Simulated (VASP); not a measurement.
Here is a VASP 6.6.1 calculation.

INCAR

```
SYSTEM = P2Ir2O7
  PREC = Accurate
  ENCUT = 520
  EDIFF = 1E-6
  ISMEAR = -1
  SIGMA = 0.05
  LREAL = .FALSE.
  LASPH = .TRUE.
  NELM = 100
  ALGO = Normal
  ISIF = 2
  LWAVE = .FALSE.
  LCHARG = .FALSE.
  GGA = PE
  NBANDS = 46
```

The input KPOINTS:

```
regular mesh
0
G
  3 3 1
  0 0 0
```

POSCAR

```
P2Ir2O7
1.0
    5.3460120000      0.0000000000      0.0000000000
    0.7790520000      4.6467280000      0.0000000000
    0.0000000000      0.0000000000     14.4542930000
O Ir P
7 2 2
Direct
    0.8298928538      0.1447603561      0.2296060416
    0.1106763982      0.3265618302      0.0330726657
    0.4302916627      0.8400756403      0.2050164612
    0.8624451975      0.7639844639      0.1135160329
    0.1869310583      0.4069719596      0.2652724004
    0.3147134154      0.7391179342      0.0436487623
    0.5208110712      0.2597731135      0.1025219981
    0.4189241100      0.7242272412      0.3403168180
    0.2191909214      0.5363335233      0.1180660998
    0.9981567596      0.2414049198      0.3152608018
    0.6432488778      0.9847260266      0.1416362599
```

Potentials or basis: VASP PAW PBE potentials, release 64 (O, Ir, P).

Run with:

```bash
$ cat potpaw_PBE.64/O/POTCAR potpaw_PBE.64/Ir/POTCAR potpaw_PBE.64/P/POTCAR > POTCAR
$ mpirun -np 1 vasp_std > vasp.out
```

Question: Predict the largest force.

Answer: 14.652 eV/Å.

Forces on the atoms (eV/Å):
```
O   -0.127 -0.042  0.823
O   -2.857 -2.838 -0.492
O    1.487  0.701 -0.581
O   -0.891  0.312 -0.985
O    1.070  1.443 -0.678
O    6.835  9.759 -8.528
O    1.794  0.033 -1.403
Ir  -0.905  0.347 -0.942
Ir  -5.898 -6.185  7.998
P   -1.376 -1.715 -0.650
P    0.869 -1.812  5.438
```

Caveat: the k points lie up to 0.45 Å⁻¹ apart.

Timing: the PBE single point behind this (11 atoms in its input) took 5.6 min on one MPI rank of Intel Xeon Platinum 8488C (Sapphire Rapids). The host was shared with other jobs, which can slow a run.
